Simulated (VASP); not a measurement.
Write the native input for VASP 6.6.1 that does the following.

```
Task                   : relaxation of cell and atoms
Functional             : PBE
Potentials or basis    : VASP PAW PBE potentials, release 64 (Ga_d, Sb)
Cutoff                 : 500 eV
k mesh                 : 4 × 4 × 4
Occupations            : gaussian, width 0.01 eV
Spin                   : no spin polarisation
Dipole correction      : no
Further INCAR settings : ALGO = Normal; EDIFF = 1e-07; IBRION = 2; EDIFFG = -0.02; NSW = 60; ISIF = 3
```

The structure of GaSb3 lies in POSCAR:

```
GaSb3
1.0
    5.1300000000      0.0000000000      0.0000000000
    0.0000000000      5.1300000000      0.0000000000
    0.0000000000      0.0000000000      5.1300000000
Ga Sb
1 3
Direct
    0.0000000000      0.0000000000      0.0000000000
    0.5000000000      0.0000000000      0.0000000000
    0.0000000000      0.0000000000      0.5000000000
    0.0000000000      0.5000000000      0.0000000000
```

The input as run:

INCAR

```
SYSTEM = GaSb3
PREC = Accurate ; ENCUT = 500
EDIFF = 1E-7 ; ISMEAR = 0
SIGMA = 0.01 ; LREAL = .False.
LASPH = .True. ; NELM = 120
ALGO = Normal ; ISIF = 3
LWAVE = .False. ; LCHARG = .False.
GGA = PE ; IBRION = 2
NSW = 60 ; EDIFFG = -0.02
GGA_COMPAT = .False. ; NELMIN = 4
```

KPOINTS

```
regular mesh
0
Gamma
  4 4 4
  0 0 0
```

Potentials or basis: VASP PAW PBE potentials, release 64 (Ga_d, Sb).

The run is started by

```console
$ cat potpaw_PBE.64/Ga_d/POTCAR potpaw_PBE.64/Sb/POTCAR > POTCAR
$ mpirun -np 1 vasp_std > vasp.out
```

Results of the run:

The relaxed volume is 39.38 Å³/atom, the relaxed cell is a = 5.401 Å, b = 5.401 Å, c = 5.401 Å, α = 90.00°, β = 90.00°, γ = 90.00° and the space group after relaxing (to 0.1 Å) is Pm-3m (No. 221). The energy gained by relaxing is 110.7 meV/atom. The ionic steps are 3, the pressure after relaxing is 0.0 GPa and the band gap on the k mesh is zero (bands 14 and 15 overlap by 1.70 eV).

Caveat: the volume moved by over 15 % at a fixed basis, so the end points are rough; spin-orbit coupling is left out, which moves the levels of the heavy elements.

It took 110 s on 1 thread of Intel Xeon 8481C, with other jobs on the host, peak memory 0.25 GiB.
